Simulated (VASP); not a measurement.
Runs of VASP 6.6.1 on Ta2H. The structure is that of space group F-43m (No. 216), or close to it. The cells are those of the table. The cell was generated, and may not be a known phase.

| task | cell | k mesh | gap on the mesh (eV) | pressure (GPa) |
| --- | --- | --- | --- | --- |
| single point | a = 3.867 Å, angles 60.0°, 3 atoms | 6 × 6 × 6 | none | 48.9 |
| single point | a = 4.296 Å, angles 60.0°, 3 atoms | 14 × 14 × 14 | none | 0.0 |
| relaxation of cell and atoms | relaxed from a = 4.293 Å, angles 60.0°, 3 atoms | 14 × 14 × 14 | none | 0.0 |
| single point | a = 4.293 Å, angles 60.0°, 3 atoms | 6 × 6 × 6 | none | (a) |

Alike in all rows: level PBE; potentials or basis VASP PAW PBE potentials, release 64 (Ta_pv, H); no spin polarisation; cutoff (eV) 500; smearing gaussian 0.1 eV.

Q: Estimate the missing entries.

A: (a) 0.2.

Caveats: spin-orbit coupling is left out, which moves the levels of the heavy elements; the cell stands under pressure (at least some runs).

A k mesh can miss the band edges, and the runs leave out spin-orbit coupling on Ta.

A gap of «none» marks levels without a gap at the run's occupations.

Wall-clock times with 3 atoms in the input: PBE single point (3 runs), 4.8 to 52 s each; PBE cell relaxation, 70 s. They ran on one MPI rank of Intel Xeon 8481C. Launch command: `mpirun -np 1 vasp_std > vasp.out`. Each time covers all that its run computed. The hosts were shared with other jobs, which can slow a run.
